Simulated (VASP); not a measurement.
Mg4Ge3N, 16 atoms in the cell. Symmetry: P6_3/mmc, No. 194, hexagonal system. Conventional cell: a = 3.159 Å, b = 3.159 Å, c = 31.953 Å, α = 90.00°, β = 90.00°, γ = 120.00°. Mg (site symmetry 3m) has 3 N at 2.19 Å and 1 Mg at 2.42 Å and 3 Ge at 2.99 Å within 3.0 Å. Within 3.7 Å of Mg (site symmetry 3m) lie 6 Ge at 2.85 to 2.87 Å and 6 Mg at 3.16 Å. Ge (site symmetry 3m) has 6 Mg at 2.85 to 2.99 Å and 6 Ge at 3.16 Å within 3.7 Å. Within 3.8 Å of Ge (site symmetry -3m) lie 6 Mg at 2.87 Å and 6 Ge at 3.16 Å. Within 2.9 Å of N (site symmetry -6m2) lie 6 Mg at 2.19 Å. 

- Program: VASP 6.6.1
- Task: single point
- Functional: PBE
- Potentials or basis: VASP PAW PBE potentials, release 64 (Mg, Ge_d, N)
- Cutoff: 520 eV
- k mesh: 12 × 12 × 1
- Occupations: gaussian, width 0.1 eV
- Spin: no spin polarisation
- Dipole correction: no
- Further INCAR settings: LREAL = Auto; ALGO = Normal; EDIFF = 1e-06; NBANDS = 69

Potentials or basis: VASP PAW PBE potentials, release 64 (Mg, Ge_d, N).

Launch:

```bash
$ cat potpaw_PBE.64/Mg/POTCAR potpaw_PBE.64/Ge_d/POTCAR potpaw_PBE.64/N/POTCAR > POTCAR
$ mpirun -np 1 vasp_std > vasp.out
```

Hardware: 1 thread of Intel(R) Xeon(R) Platinum 8259CL CPU @ 2.50GHz (Skylake/Cascade Lake), with other jobs on the host.

How long does it take, and how much memory?

Wall time 10 min on 1 thread of Intel(R) Xeon(R) Platinum 8259CL CPU @ 2.50GHz (Skylake/Cascade Lake), with other jobs on the host, peak memory 0.51 GiB. Counts: scf iterations 21, k points 19.
